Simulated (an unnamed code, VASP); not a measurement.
## Si2SnB3: VASP beside the unnamed code

```
CELL_PARAMETERS angstrom
3.46428 0.00000 0.00000
-1.73214 3.00015 0.00000
0.00000 0.00000 8.48689
ATOMIC_POSITIONS crystal
Si 0.33333 0.66667 0.33792
Si 0.66667 0.33333 0.64502
Sn 0.00000 0.00000 0.01381
B 0.00000 0.00000 0.28359
B 0.66667 0.33333 0.88020
B 0.33333 0.66667 0.58946
```

Alike in both runs: functional PBE; k mesh 12 × 12 × 4; occupations gaussian, width 0.1 eV; no spin polarisation.

The unnamed code relaxed the structure, and its values are those at the end. VASP's run is a single point on that final structure, the one shown.

```csv
,VASP,unnamed code
version,VASP 6.6.1,unnamed code
potentials or method,"VASP PAW PBE potentials, release 64 (Si, Sn_d, B)","scalar-relativistic, plane waves, PAW"
plane-wave cutoff (eV),520,420
valence electrons in the cell,31,31
```

|  | VASP | unnamed code | unnamed code less VASP |
| --- | --- | --- | --- |
| gap on the k mesh at the Fermi level (eV) | none | none | - |
| pressure (GPa) | -0.1 | 0.0 | +0.07 |

A gap of «none» marks a metal or a gap that the smearing closes.

Run times:

|  | VASP | unnamed code |
| --- | --- | --- |
| wall time | not given | 176 s |
| run on | 1 core | 1 thread |
| processor | AMD EPYC 9R45 (Zen 5) | Intel Xeon at 2.5 GHz (Skylake/Cascade Lake) |
| launch command | `mpirun -np 1 vasp_std > vasp.out` | `dft run input.yaml --threads 1 --pin off --max-ram 2560MiB --backend cpu --events-out ev --progress --plain --runs-dir out` |

Each run was timed once on a shared host, so it is rough. The unnamed code's time covers its whole relaxation, of 7 steps. The unnamed code was a development build. These times show the scale of the cost.
